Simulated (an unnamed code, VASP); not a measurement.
C: VASP beside the unnamed code

INCAR

```
SYSTEM = C
PREC = Accurate
ENCUT = 910
EDIFF = 1E-6
ISMEAR = 0
SIGMA = 0.05
LREAL = .False.
LASPH = .True.
NELM = 120
ALGO = Normal
ISIF = 2
LWAVE = .False.
LCHARG = .False.
GGA = CA
NBANDS = 11
GGA_COMPAT = .False.
```

The input KPOINTS:

```
Automatic mesh
0
Gamma
  12 12 12
  0 0 0
```

File POSCAR:

```
C
1.0
    0.0000000000      1.7798763723      1.6960441952
    1.7798763723      0.0000000000      1.6960441952
    1.7798763723      1.7798763723      0.0000000000
C
2
Direct
    0.5000000000      0.5000000000      0.5000000000
    0.7500000000      0.7500000000      0.7500000000
```

Input for the unnamed code:

```yaml
crystal:
  lattice:
    - [0.0, 1.7798763723, 1.6960441952]
    - [1.7798763723, 0.0, 1.6960441952]
    - [1.7798763723, 1.7798763723, 0.0]
  atoms:
    - { symbol: C, position: [0.5, 0.5, 0.5] }
    - { symbol: C, position: [0.75, 0.75, 0.75] }
basis:
  ecutwfc: 520.0
kpoints:
  mp_grid: { grid: [12, 12, 12] }
hamiltonian:
  xc: lda
  pseudopotentials: { kind: paw, paw: { folder: soft_1 } }
scf:
  occupations: { method: gaussian, width: 0.05 }
output:
  forces: true
  stress: true
  eigenvalues: true
```

Alike in both runs: task single point; functional LDA; k mesh 12 × 12 × 12; occupations gaussian, width 0.05 eV; no spin polarisation.

|  | VASP | unnamed code |
| --- | --- | --- |
| version | VASP 6.6.1 | unnamed code |
| potentials or method | VASP PAW LDA potentials, release 64 (C_h), cutoff 910 eV | scalar-relativistic, plane waves, PAW |
| valence electrons in the cell | 8 | 8 |

|  | VASP | unnamed code | unnamed code less VASP |
| --- | --- | --- | --- |
| gap on the k mesh at the Fermi level (eV) | 3.03 | 3.03 | +0.005 |
| least direct gap on the mesh (eV) | 4.84 | 4.84 | -0.003 |

LDA's correlation is that of Perdew and Zunger in VASP and of Perdew and Wang (1992) in the unnamed code.

Noted on VASP's run: the cutoff is short for stress, so the pressure is rough.

Cost of the runs:

|  | VASP | unnamed code |
| --- | --- | --- |
| wall time | not given | 1.2 s |
| run on | 1 core | 1 thread |
| processor | AMD EPYC 9R45 (Zen 5) | Arm Neoverse V2 |
| launch command | `mpirun -np 1 vasp_std > vasp.out` | `dft run input.yaml --threads 1 --pin off --max-ram 2048MiB --backend cpu --events-out ev --progress --plain --runs-dir out` |

Each run was timed once on a host shared with other jobs, which can slow it. A time includes anything else that the run computed. The unnamed code was a development build. These times show the scale of the cost.
